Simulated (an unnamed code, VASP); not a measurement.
## Two plane-wave programs on SnSeS

```
Sn S Se
1.0
     3.67261    0.00000    0.00000
    -1.83630    3.18057    0.00000
     0.00000    0.00000   30.32932
Sn S Se
1 1 1
Direct
  0.33333 0.66667 0.29843
  0.66667 0.33333 0.35036
  0.66667 0.33333 0.24143
```

Alike in both runs: task single point; functional HSE06; k mesh 6 × 6 × 1; no spin polarisation.

|  | VASP | unnamed code |
| --- | --- | --- |
| version | VASP 6.6.1 | unnamed code |
| potentials or method | VASP PAW PBE potentials, release 64 (Sn_d, S, Se) | plane waves, PAW |
| plane-wave cutoff (eV) | 400 | 420 |
| occupations | gaussian, width 0.01 eV | fixed |
| valence electrons in the cell | 26 | 36 |

|  | VASP | unnamed code | unnamed code less VASP |
| --- | --- | --- | --- |
| gap on the k mesh at the Fermi level (eV) | 0.85 | 0.84 | -0.002 |
| rms of the force components (eV/Å) | 0.107 | 0.100 | -0.0067 |

Atom by atom the forces differ by 0.007 eV/Å (rms over components). VASP's potentials hold 26 valence electrons a cell and the unnamed code's 36, so a difference there can come from the potentials and not from the codes. The unnamed code's warnings: metallic iterate, stress exchange threshold loose, stress scf threshold loose.

Run times:

- unnamed code: 54 s of wall time on 1 NVIDIA H100 GPU, with 2 threads of an AMD EPYC 7R13 (Zen 3).

Each time is that of a single run on a shared host, so it is rough. A run may also have computed things that aren't shown. The unnamed code was a development build. These times show the scale of the cost.
